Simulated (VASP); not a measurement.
Pt: single point with PBEsol

The system is Pt.

```xyz
1
Lattice="0.0000 1.7433 1.7433 1.7433 0.0000 1.7433 1.7433 1.7433 0.0000" Properties=species:S:1:pos:R:3 pbc="T T T"
Pt    0.0000    0.0000    0.0000
```

```yaml
Program: VASP 6.6.1
Task: single point
Functional: PBEsol
Potentials_or_basis: VASP PAW PBE potentials, release 64 (Pt)
Cutoff: 500 eV
k_mesh: 19 × 19 × 19
Occupations: fermi-dirac, width 0.1 eV
Spin: no spin polarisation
Dipole_correction: no
Further_INCAR_settings: ALGO = Normal; EDIFF = 1e-06; NBANDS = 11
```

The pressure is 252.7 GPa. The band gap on the k mesh is zero (bands 5 and 6 overlap by 4.09 eV).

Levels at points of the mesh, in eV from the Fermi level:
```
           k point  band 1  band 2  band 3  band 4  band 5  band 6  band 7  band 8  band 9  band 10
(0.00, 0.00, 0.00)  -14.92   -6.70   -6.70   -6.70   -2.86   -2.86   12.65   19.80   19.80    19.80
```

Run time: 32 s on 1 thread of Intel Xeon 8481C, with other jobs on the host, peak memory 0.14 GiB.

Caveat: the cell stands under pressure; the PAW data sets were made with another functional, which shifts forces and pressure a little; spin-orbit coupling is left out, which moves the levels of the heavy elements.
